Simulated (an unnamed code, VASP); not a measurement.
One calculation of ZnH2, two programs

The input INCAR:

```
SYSTEM = ZnH2
ALGO = Normal
EDIFF = 1E-6
EDIFFG = -0.04
ENCUT = 600
GGA = PE
IBRION = 2
ISIF = 3
ISMEAR = 0
LASPH = .True.
LCHARG = .False.
LREAL = .False.
LWAVE = .False.
NELM = 60
NSW = 90
PREC = Accurate
SIGMA = 0.1
```

Contents of KPOINTS:

```
k-points
0
Gamma
  6 6 6
  0 0 0
```

File POSCAR:

```
ZnH2
1.0
    2.8749536780      0.0000000000      0.0000000000
    0.0000000000      2.8749536780      0.0000000000
    0.0000000000      0.0000000000      3.6148001656
Zn H
1 2
Direct
    0.0000000000      0.0000000000      0.5000000000
    0.0000000000      0.5000000000      0.7509055336
    0.5000000000      0.0000000000      0.2490944664
```

Input for the unnamed code:

```yaml
crystal:
  lattice:
    - [2.874953678, 0.0, 0.0]
    - [0.0, 2.874953678, 0.0]
    - [0.0, 0.0, 3.6148001656]
  atoms:
    - { symbol: Zn, position: [0.0, 0.0, 0.5] }
    - { symbol: H, position: [0.0, 0.5, 0.7509055336] }
    - { symbol: H, position: [0.5, 0.0, 0.2490944664] }
basis:
  ecutwfc: 420
kpoints:
  mp_grid: { grid: [6, 6, 6] }
hamiltonian:
  xc: pbe
scf:
  occupations: { method: gaussian, width: 0.1 }
  lower_state_search: "off"
output:
  forces: true
  stress: true
  eigenvalues: true
relax:
  adjacent_minimum: "off"
  f_tol: 0.04
  max_steps: 70
  cell: { stress_tol: 0.4 }
```

Change from the starting cell: the structure that the rattled cell fell into.

Alike in both runs: task relaxation of cell and atoms; functional PBE; k mesh 6 × 6 × 6; occupations gaussian, width 0.1 eV; no spin polarisation.

|  | VASP | unnamed code |
| --- | --- | --- |
| version | VASP 6.6.1 | unnamed code |
| potentials or method | VASP PAW PBE potentials, release 64 (Zn, H), cutoff 600 eV | scalar-relativistic, plane waves, PAW |
| valence electrons in the cell | 14 | 14 |

|  | VASP | unnamed code | unnamed code less VASP |
| --- | --- | --- | --- |
| gap on the k mesh at the Fermi level, each at its own relaxed structure (eV) | 2.52 | 2.82 | +0.301 |
| relaxed volume (Å³/atom) | 11.55 | 12.54 | +0.990 |
| relaxed cell length with the largest relative difference (Å) | 4.342 | 4.684 | +0.3417 |

One of these differences is far larger than is usual between the two programs; its cause wasn't traced.

Noted on VASP's run: the volume moved by over 15 %.

How long it took:

|  | unnamed code | VASP |
| --- | --- | --- |
| wall time | 37 s | not given |
| run on | 1 thread | 1 core |
| processor | Arm Neoverse N1 | AMD EPYC 7R43 (Zen 3) |
| launch command | `dft run input.yaml --threads 1 --pin off --max-ram 2560MiB --backend cpu --events-out ev --progress --plain --runs-dir out` | `mpirun -np 1 vasp_std > vasp.out` |

Each time is that of a single run on a host shared with other jobs, which can slow it. The unnamed code's time covers its whole relaxation, of 11 steps. The unnamed code was a development build.
